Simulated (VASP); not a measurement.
# Al2O3 (R-3c) in VASP: notebook

Runs on Al2O3. Level: PBE+D3(BJ). Tasks: single point.

Program: VASP 6.6.1. These are calculated values, not measurements. Logs are shortened: lines on timing, memory, paths and dates and some standing lists are left out, and cuts for length are marked.

## (1) The cell of the first run

Symmetry: R-3c, No. 167, trigonal system. The conventional cell has a = 4.780 Å, b = 4.780 Å, c = 13.020 Å, α = 90.00°, β = 90.00°, γ = 120.00°. Within 2.5 Å of Al (site symmetry 3) lie 6 O at 1.86 to 1.98 Å. Within 2.9 Å of O (site symmetry 2) lie 4 Al at 1.86 to 1.98 Å and 12 O at 2.54 to 2.88 Å.

## (2) Single point, PBE+D3(BJ)

File INCAR:

```
SYSTEM = Al2O3
PREC = Accurate
ENCUT = 600
EDIFF = 1E-6
ISMEAR = 0
SIGMA = 0.1
LREAL = .False.
LASPH = .True.
NELM = 120
ALGO = Normal
ISIF = 2
LWAVE = .False.
LCHARG = .False.
GGA = PE
IVDW = 12
NBANDS = 35
GGA_COMPAT = .False.
```

File KPOINTS:

```
regular mesh
0
Gamma
  6 6 6
  0 0 0
```

File POSCAR:

```
Al2O3
1.0
    2.3900000000      1.3798671000      4.3400000000
   -2.3900000000      1.3798671000      4.3400000000
    0.0000000000     -2.7597343000      4.3400000000
Al O
4 6
Direct
    0.3523000000      0.3523000000      0.3523000000
    0.1477000000      0.1477000000      0.1477000000
    0.6477000000      0.6477000000      0.6477000000
    0.8523000000      0.8523000000      0.8523000000
    0.5564000000      0.9436000000      0.2500000000
    0.2500000000      0.5564000000      0.9436000000
    0.9436000000      0.2500000000      0.5564000000
    0.4436000000      0.0564000000      0.7500000000
    0.7500000000      0.4436000000      0.0564000000
    0.0564000000      0.7500000000      0.4436000000
```

Potentials or basis: VASP PAW PBE potentials, release 64 (Al, O).

Command:

```sh
$ cat potpaw_PBE.64/Al/POTCAR potpaw_PBE.64/O/POTCAR > POTCAR
$ mpirun -np 1 vasp_std > vasp.out
```

OUTCAR:

```text
SYSTEM = Al2O3
   PREC = Accurate
   ENCUT = 600
   EDIFF = 1E-6
   ISMEAR = 0
   LREAL = .False.
   LASPH = .True.
   NELM = 120
   ISIF = 2
   GGA = PE
   IVDW = 12
 IVDW          = 12

 ion  position               nearest neighbor table
   1  0.352  0.352  0.352-   9 1.86   8 1.86  10 1.86   7 1.98   5 1.98   6 1.98   2 2.66   3 2.80
                             3 2.80   3 2.80   2 3.23   2 3.23   2 3.23
   2  0.148  0.148  0.148-  10 1.86   8 1.86   9 1.86   6 1.98   5 1.98   7 1.98   1 2.66   4 2.80
                             4 2.80   4 2.80   1 3.23   1 3.23   1 3.23
   3  0.648  0.648  0.648-   6 1.86   5 1.86   7 1.86  10 1.98   8 1.98   9 1.98   4 2.66   1 2.80
                             1 2.80   1 2.80   4 3.23   4 3.23   4 3.23
   4  0.852  0.852  0.852-   7 1.86   5 1.86   6 1.86   9 1.98   8 1.98  10 1.98   3 2.66   2 2.80
                             2 2.80   2 2.80   3 3.23   3 3.23   3 3.23
   5  0.556  0.944  0.250-   3 1.86   4 1.86   1 1.98   2 1.98
   6  0.250  0.556  0.944-   3 1.86   4 1.86   2 1.98   1 1.98
   7  0.944  0.250  0.556-   4 1.86   3 1.86   1 1.98   2 1.98
   8  0.444  0.056  0.750-   1 1.86   2 1.86   3 1.98   4 1.98
   9  0.750  0.444  0.056-   1 1.86   2 1.86   4 1.98   3 1.98
  10  0.056  0.750  0.444-   2 1.86   1 1.86   3 1.98   4 1.98

  LATTYP: Found a trigonal (rhomboedric) cell.
 ALAT       =     5.1431248491
 COS(alpha) =     0.5681114766

  Lattice vectors:

 A1 = (   2.3900000000,   1.3798671000,   4.3400000000)
 A2 = (  -2.3900000000,   1.3798671000,   4.3400000000)
 A3 = (   0.0000000000,  -2.7597343000,   4.3400000000)

Analysis of symmetry for initial positions (statically):
=====================================================================
 Subroutine PRICEL returns:
 Original cell was already a primitive cell.

 Routine SETGRP: Setting up the symmetry group for a
 trigonal (rhombohedral) supercell.

 Subroutine GETGRP returns: Found 12 space group operations
 (whereof  6 operations were pure point group operations)
 out of a pool of 12 trial point group operations.

The static configuration has the point symmetry S_6 .
 The point group associated with its full space group is D_3d.

Analysis of symmetry for dynamics (positions and initial velocities):
=====================================================================
 Subroutine PRICEL returns:
 Original cell was already a primitive cell.

 Routine SETGRP: Setting up the symmetry group for a
 trigonal (rhombohedral) supercell.

 Subroutine GETGRP returns: Found 12 space group operations
 (whereof  6 operations were pure point group operations)
 out of a pool of 12 trial point group operations.

The dynamic configuration has the point symmetry S_6 .
 The point group associated with its full space group is D_3d.

 Subroutine INISYM returns: Found 12 space group operations
 (whereof  6 operations are pure point group operations),
 and found     1 'primitive' translations

----------------------------------------------------------------------------------------

                                     Primitive cell

  volume of cell :      85.8769

  direct lattice vectors                    reciprocal lattice vectors
     2.390000000  1.379867100  4.340000000     0.209205021  0.120784576  0.076804916
    -2.390000000  1.379867100  4.340000000    -0.209205021  0.120784576  0.076804916
     0.000000000 -2.759734300  4.340000000     0.000000000 -0.241569152  0.076804914

  length of vectors
     5.143124849  5.143124849  5.143124868     0.253485009  0.253485009  0.253485009

  position of ions in fractional coordinates (direct lattice)
     0.352300000  0.352300000  0.352300000
     0.147700000  0.147700000  0.147700000
     0.647700000  0.647700000  0.647700000
     0.852300000  0.852300000  0.852300000
     0.556400000  0.943600000  0.250000000
     0.250000000  0.556400000  0.943600000
     0.943600000  0.250000000  0.556400000
     0.443600000  0.056400000  0.750000000
     0.750000000  0.443600000  0.056400000
     0.056400000  0.750000000  0.443600000

  ion indices of the primitive-cell ions
   primitive index   ion index
                 1           1
                 2           2
                 3           3
                 4           4
                 5           5
                 6           6
                 7           7
                 8           8
                 9           9
                10          10

----------------------------------------------------------------------------------------

 KPOINTS: regular mesh

Automatic generation of k-mesh.
 Grid dimensions read from file:
 generate k-points for:    6    6    6

 Generating k-lattice:

  Cartesian coordinates                     Fractional coordinates (reciprocal lattice)
     0.034867503  0.020130763  0.012800819     0.166666667  0.000000000 -0.000000000
    -0.034867503  0.020130763  0.012800819     0.000000000  0.166666667 -0.000000000
     0.000000000 -0.040261525  0.012800819    -0.000000000 -0.000000000  0.166666667

  Length of vectors
     0.042247501  0.042247501  0.042247502

  Shift w.r.t. Gamma in fractional coordinates (k-lattice)
     0.000000000  0.000000000  0.000000000

 Subroutine IBZKPT returns following result:
 ===========================================

 Found     32 irreducible k-points:

 Following reciprocal coordinates:
            Coordinates               Weight
  0.000000  0.000000  0.000000      1.000000
  0.166667 -0.000000  0.000000      6.000000
  0.333333 -0.000000  0.000000      6.000000
  0.500000  0.000000  0.000000      3.000000
  0.166667  0.166667  0.000000      6.000000
  0.333333  0.166667  0.000000     12.000000
[... 16 lines left out ...]
  0.500000  0.500000  0.166667      6.000000
 -0.333333  0.500000  0.166667     12.000000
 [... further k-points ...]
   k-points           NKPTS =     32   k-points in BZ     NKDIM =     32   number of bands    NBANDS=     35
   number of dos      NEDOS =    301   number of ions     NIONS =     10
   total plane-waves  NPLWV =  74088
   dimension x,y,z NGX =    42 NGY =   42 NGZ =   42
   dimension x,y,z NGXF=    84 NGYF=   84 NGZF=   84
   ions per type =               4   6
   NGX,Y,Z   is equivalent  to a cutoff of  13.58, 13.58, 13.58 a.u.
   NGXF,Y,Z  is equivalent  to a cutoff of  27.15, 27.15, 27.15 a.u.
 SYSTEM =  Al2O3
   PREC   = accura    normal or accurate (medium, high low for compatibility)
   ISTART =      0    job   : 0-new  1-cont  2-samecut
   ICHARG =      2    charge: 1-file 2-atom 10-const
   ISPIN  =      1    spin polarized calculation?
   LNONCOLLINEAR =      F non collinear calculations
   LSORBIT =      F    spin-orbit coupling
   LASPH  =      T    aspherical Exc in radial PAW
   ENCUT  =  600.0 eV  44.10 Ry    6.64 a.u.  10.27 10.27 10.27*2*pi/ulx,y,z
   NELM   =    120;   NELMIN=  2; NELMDL= -5     # of ELM steps
   EDIFF  = 0.1E-05   stopping-criterion for ELM
   LREAL  =      F    real-space projection
   EDIFFG = 0.1E-04   stopping-criterion for IOM
   NSW    =      0    number of steps for IOM
   IBRION =     -1    ionic relax: 0-MD 1-quasi-New 2-CG
   NFREE  =      0    steps in history (QN), initial steepest desc. (CG)
   ISIF   =      2    stress and relaxation
   ISYM   =      2    0-nonsym 1-usesym 2-fastsym
   POTIM  = 0.5000    time-step for ionic-motion
   TEBEG  =    0.0;   TEEND  =   0.0 temperature during run
   PSTRESS=    0.0 pullay stress
   NELECT =      48.0000    total number of electrons
   NUPDOWN=      -1.0000    fix difference up-down
   EMIN   =  10.00;   EMAX   =-10.00  energy-range for DOS
   EFERMI =   0.00;   METHOD = LEGACY
   ISMEAR =     0;   SIGMA  =   0.10  broadening in eV -4-tet -1-fermi 0-gaus
   EFERMI_NEDOS =   21; number of points for ismear=-14 and -15
   IALGO  =     38    algorithm
   IMIX   =      4    mixing-type and parameters
     AMIX     =   0.40;   BMIX     =  1.00
     AMIX_MAG =   1.60;   BMIX_MAG =  1.00
  volume/ion in A,a.u.               =       8.59        57.95
  Fermi-wavevector in a.u.,A,eV,Ry     =   1.348538  2.548367 24.742940  1.818555
  Thomas-Fermi vector in A             =   2.476199
   LORBIT       =      0    0 simple, 1 ext, 2 COOP (PROOUT), +10 PAW based schemes
   GGA     = PE    functional components
   LHFCALC =     F    Hartree Fock is set to
   AEXX    =    0.0000 exact exchange contribution
   IVDW    =    12    specifies the selected vdW correction
   LEPSILON=     F    determine dielectric tensor
   LRPA    =     F    only Hartree local field effects (RPA)
 non-spin polarized calculation
 Gauss-broadening in eV      SIGMA  =   0.10
  energy-cutoff  :      600.00
  volume of cell :       85.88
 maximum number of plane-waves:      2916
 NGX is ok and might be reduce to    42

 number of electron      48.0000003 magnetization

 Free energy of the ion-electron system (eV)
  ---------------------------------------------------
  ext. energy  EPLUGINS =         0.00000000
  ---------------------------------------------------
  free energy    TOTEN  =       -74.80619666 eV

  energy without entropy =      -74.80619666  energy(sigma->0) =      -74.80619666

 E-fermi :   6.5520     XC(G=0): -11.6361

 val. band max:        6.0373576809   @ k =   0.0000   0.0000   0.0000
 cond. band min:      12.1115638951   @ k =   0.0000   0.0000   0.0000
 fundamental gap:      6.0742062142
 Fermi energy:         6.5520377363

 k-point     1 :       0.0000    0.0000    0.0000
  band No.  band energies     occupation
      1     -13.1396      2.00000
      2     -10.8356      2.00000
      3     -10.5739      2.00000
      4     -10.5739      2.00000
      5     -10.2605      2.00000
      6     -10.2605      2.00000
[... 27 lines left out ...]
     34      19.4218      0.00000
     35      20.5531      0.00000
[... 843 lines left out ...]
      5     -10.4415      2.00000
      6     -10.2379      2.00000
[... 27 lines left out ...]
     34      19.3710      0.00000
     35      19.4991      0.00000

 [... further k-points ...]

------------------------ aborting loop because EDIFF is reached ----------------------------------------

 Edisp (eV)   -2.34309

 E8    (eV) :    -0.8847

  FORCE on cell =-STRESS in cart. coord.  units (eV):
  Direction    XX          YY          ZZ          XY          YZ          ZX
  --------------------------------------------------------------------------------------
  -------------------------------------------------------------------------------------
  Total      -0.15620    -0.15620     0.01143     0.00000    -0.00000     0.00000
  in kB      -2.91415    -2.91415     0.21326     0.00000    -0.00000     0.00000
  external pressure =       -1.87 kB  Pullay stress =        0.00 kB

 VOLUME and BASIS-vectors are now :
 -----------------------------------------------------------------------------
  energy-cutoff  :      600.00
  volume of cell :       85.88
      direct lattice vectors                 reciprocal lattice vectors
     2.390000000  1.379867100  4.340000000     0.209205021  0.120784576  0.076804916
    -2.390000000  1.379867100  4.340000000    -0.209205021  0.120784576  0.076804916
     0.000000000 -2.759734300  4.340000000     0.000000000 -0.241569152  0.076804914

 POSITION                                       TOTAL-FORCE (eV/Angst)
 -----------------------------------------------------------------------------------
      0.00000     -0.00000      4.58695         0.000000      0.000000     -0.032659
      0.00000     -0.00000      1.92305         0.000000     -0.000000      0.032659
      0.00000     -0.00000      8.43305         0.000000     -0.000000      0.032659
      0.00000     -0.00000     11.09695         0.000000      0.000000     -0.032659
     -0.92541      1.37987      7.59500        -0.009658     -0.000000     -0.000000
     -0.73230     -1.49136      7.59500         0.004829     -0.008364      0.000000
      1.65770      0.11149      7.59500         0.004829      0.008364      0.000000
      0.92541     -1.37987      5.42500         0.009658     -0.000000     -0.000000
      0.73230      1.49136      5.42500        -0.004829      0.008364      0.000000
     -1.65770     -0.11149      5.42500        -0.004829     -0.008364      0.000000
 -----------------------------------------------------------------------------------
    total drift:                               -0.000000      0.000000      0.000000

  FREE ENERGIE OF THE ION-ELECTRON SYSTEM (eV)
  ---------------------------------------------------
  free  energy   TOTEN  =       -77.1492901264 eV

  energy  without entropy=      -77.1492901264  energy(sigma->0) =      -77.14929013
```

Wall time 2.2 min (1 thread of Intel Xeon 8481C, shared host); peak memory 0.3 GiB.

What came out:

- Free energy: -77.1493 eV
- Pressure: -0.2 GPa
- Largest force: 0.033 eV/Å
- Band gap on the k mesh: 6.07 eV
- Dispersion energy per atom: -0.234 eV

Forces on the atoms (eV/Å):
```
Al   0.000  0.000 -0.033
Al   0.000  0.000  0.033
Al   0.000  0.000  0.033
Al   0.000  0.000 -0.033
O   -0.010  0.000  0.000
O    0.005 -0.008  0.000
O    0.005  0.008  0.000
O    0.010  0.000  0.000
O   -0.005  0.008  0.000
O   -0.005 -0.008  0.000
```

Stress tensor (GPa, compression positive):
```
-0.29  0.00  0.00
 0.00 -0.29  0.00
 0.00  0.00  0.02
```

Levels at points of the mesh, in eV from the valence-band top:
```
           k point  band 21  band 22  band 23  band 24  band 25  band 26  band 27  band 28
(0.00, 0.00, 0.00)    -0.50    -0.06    -0.06     0.00     6.07     9.03    10.60    11.45
(0.50, 0.00, 0.00)    -0.90    -0.90    -0.27    -0.27     9.34     9.34     9.53     9.53
(0.50, 0.50, 0.00)    -1.02    -0.92    -0.73    -0.26     9.56     9.60     9.80    10.29
(0.50, 0.50, 0.50)    -0.39    -0.39    -0.39    -0.39     8.54     8.54    10.99    10.99
```

A k mesh can miss the band edges.

## (3) Single point, PBE+D3(BJ)

File INCAR:

```
SYSTEM = Al2O3
  PREC = Accurate
  ENCUT = 600
  EDIFF = 1E-6
  ISMEAR = 0
  SIGMA = 0.02
  LREAL = .False.
  LASPH = .True.
  NELM = 120
  ALGO = Normal
  ISIF = 2
  LWAVE = .False.
  LCHARG = .False.
  GGA = PE
  IVDW = 12
  NBANDS = 35
  GGA_COMPAT = .False.
```

KPOINTS is that of step 2.

File POSCAR:

```
Al2O3
1.0
    2.3894869743      1.3795709312      4.3451839284
   -2.3894869743      1.3795709312      4.3451839284
    0.0000000000     -2.7591419124      4.3451839125
Al O
4 6
Direct
    0.3520764433      0.3520764433      0.3520764433
    0.1479235567      0.1479235567      0.1479235567
    0.6479235567      0.6479235567      0.6479235567
    0.8520764433      0.8520764433      0.8520764433
    0.5563832733      0.9436167267      0.2500000000
    0.2500000000      0.5563832733      0.9436167267
    0.9436167267      0.2500000000      0.5563832733
    0.4436167267      0.0563832733      0.7500000000
    0.7500000000      0.4436167267      0.0563832733
    0.0563832733      0.7500000000      0.4436167267
```

Potentials or basis: VASP PAW PBE potentials, release 64 (Al, O).

Command:

```sh
$ cat potpaw_PBE.64/Al/POTCAR potpaw_PBE.64/O/POTCAR > POTCAR
$ mpirun -np 1 vasp_std > vasp.out
```

It took 2.2 min on 1 thread of Intel Xeon 8481C, shared host; peak memory 0.3 GiB.

The run converged. Its results:

```
Free energy                : -77.1496 eV
Pressure                   : -0.4 GPa
Largest force              : 0.008 eV/Å
Band gap on the k mesh     : 6.08 eV
Dispersion energy per atom : -0.234 eV
```

Forces in eV/Å, atoms in the order of the input:
```
Al   0.000  0.000  0.008
Al   0.000  0.000 -0.008
Al   0.000  0.000 -0.008
Al   0.000  0.000  0.008
O    0.001  0.000  0.000
O   -0.001  0.001  0.000
O   -0.001 -0.001  0.000
O   -0.001  0.000  0.000
O    0.001 -0.001  0.000
O    0.001  0.001  0.000
```

Levels at points of the mesh, in eV from the valence-band top:
| k point | band 21 | band 22 | band 23 | band 24 | band 25 | band 26 | band 27 | band 28 |
| --- | --- | --- | --- | --- | --- | --- | --- | --- |
| (0.00, 0.00, 0.00) | -0.48 | -0.04 | -0.04 | 0.00 | 6.08 | 9.04 | 10.60 | 11.44 |
| (0.50, 0.00, 0.00) | -0.89 | -0.89 | -0.27 | -0.27 | 9.35 | 9.35 | 9.53 | 9.53 |
| (0.50, 0.50, 0.00) | -1.00 | -0.90 | -0.73 | -0.25 | 9.58 | 9.59 | 9.82 | 10.31 |
| (0.50, 0.50, 0.50) | -0.37 | -0.37 | -0.37 | -0.37 | 8.55 | 8.55 | 11.01 | 11.01 |

A k mesh can miss the band edges.
